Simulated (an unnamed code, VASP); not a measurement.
SiC: VASP beside the unnamed code

```
Si C
1.0
     3.11550    0.00000    0.00000
    -1.55775    2.69810    0.00000
     0.00000    0.00000   15.27047
Si C
6 6
Direct
  0.66667 0.33333 0.45830
  0.33333 0.66667 0.95830
  0.66667 0.33333 0.79170
  0.33333 0.66667 0.29170
  0.00000 0.00000 0.62500
  0.00000 0.00000 0.12500
  0.66667 0.33333 0.33330
  0.33333 0.66667 0.83330
  0.66667 0.33333 0.66670
  0.33333 0.66667 0.16670
  0.00000 0.00000 0.50000
  0.00000 0.00000 0.00000
```

Alike in both runs: task single point; functional PBEsol; k mesh 10 × 10 × 2; occupations fermi-dirac, width 0.05 eV; no spin polarisation.

```csv
,VASP,unnamed code
version,VASP 6.6.1,unnamed code
potentials or method,"VASP PAW PBE potentials, release 64 (Si, C)",PseudoDojo standard (PBEsol files)
plane-wave cutoff (eV),520,1116
valence electrons in the cell,48,48
```

|  | VASP | unnamed code | unnamed code less VASP |
| --- | --- | --- | --- |
| gap on the k mesh at the Fermi level (eV) | 1.91 | 1.92 | +0.005 |
| least direct gap on the mesh (eV) | 3.01 | 3.01 | +0.009 |

VASP's potentials were made for PBE, not for PBEsol. The functional is the same, so the differences come from potentials, cutoffs and numerics.

Time and hardware:

- unnamed code: 65 s of wall time on 2 threads of an Intel Xeon at 2.5 GHz (Skylake/Cascade Lake), started by `dft run input.yaml --threads 2 --pin off --max-ram 5120MiB --backend cpu --events-out ev --progress --plain --runs-dir out`.

Each run was timed once on a host shared with other jobs, which can slow it. A time includes anything else that the run computed. The unnamed code was a development build.
